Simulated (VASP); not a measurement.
A run of VASP 6.6.1 is set up as follows.

The input INCAR:

```
PREC = Accurate
ENCUT = 520
EDIFF = 1E-6
ISMEAR = 0
SIGMA = 0.05
LREAL = False
LASPH = True
NELM = 120
ALGO = Normal
ISIF = 2
LWAVE = False
LCHARG = True
LDIPOL = True
IDIPOL = 3
DIPOL = 0.5 0.5 0.507
GGA = PE
IVDW = 12
LELF = True
LVHAR = True
LVACPOTAV = True
NBANDS = 18
GGA_COMPAT = False
NELMDL = -8
```

Contents of KPOINTS:

```
regular mesh
0
Gamma
  12 12 1
```

File POSCAR:

```
SnH2C
1.0
    3.5109500000      0.0000000000      0.0000000000
   -1.7554750000      3.0405718900      0.0000000000
    0.0000000000      0.0000000000     23.4866667548
C Sn H
1 1 2
Direct
    0.3333333300      0.6666666700      0.5286687450
    0.6666666700      0.3333333300      0.4981549857
    0.3333333300      0.6666666700      0.5742265131
    0.6666666700      0.3333333300      0.4257734869
```

Potentials or basis: VASP PAW PBE potentials, release 64 (C, Sn_d, H).

Launch:

```sh
$ cat potpaw_PBE.64/C/POTCAR potpaw_PBE.64/Sn_d/POTCAR potpaw_PBE.64/H/POTCAR > POTCAR
$ mpirun -np 1 vasp_std > vasp.out
```

Question: Estimate the largest force.

Answer: 1.161 eV/Å.

Question: What does it give for the dispersion energy per atom?

Answer: -0.085 eV.

Question: Predict the band gap on the k mesh.

Answer: 2.44 eV.

Forces on the atoms (eV/Å):
```
C    0.000  0.000 -1.161
Sn   0.000  0.000  0.540
H    0.000  0.000  0.997
H    0.000  0.000 -0.376
```

Caveat: spin-orbit coupling is left out, which moves the levels of the heavy elements.

Run time: the PBE+D3(BJ) single point behind this (4 atoms in its input) took 2.6 min of wall time on one MPI rank of Intel Xeon (Emerald Rapids). The host was shared with other jobs.
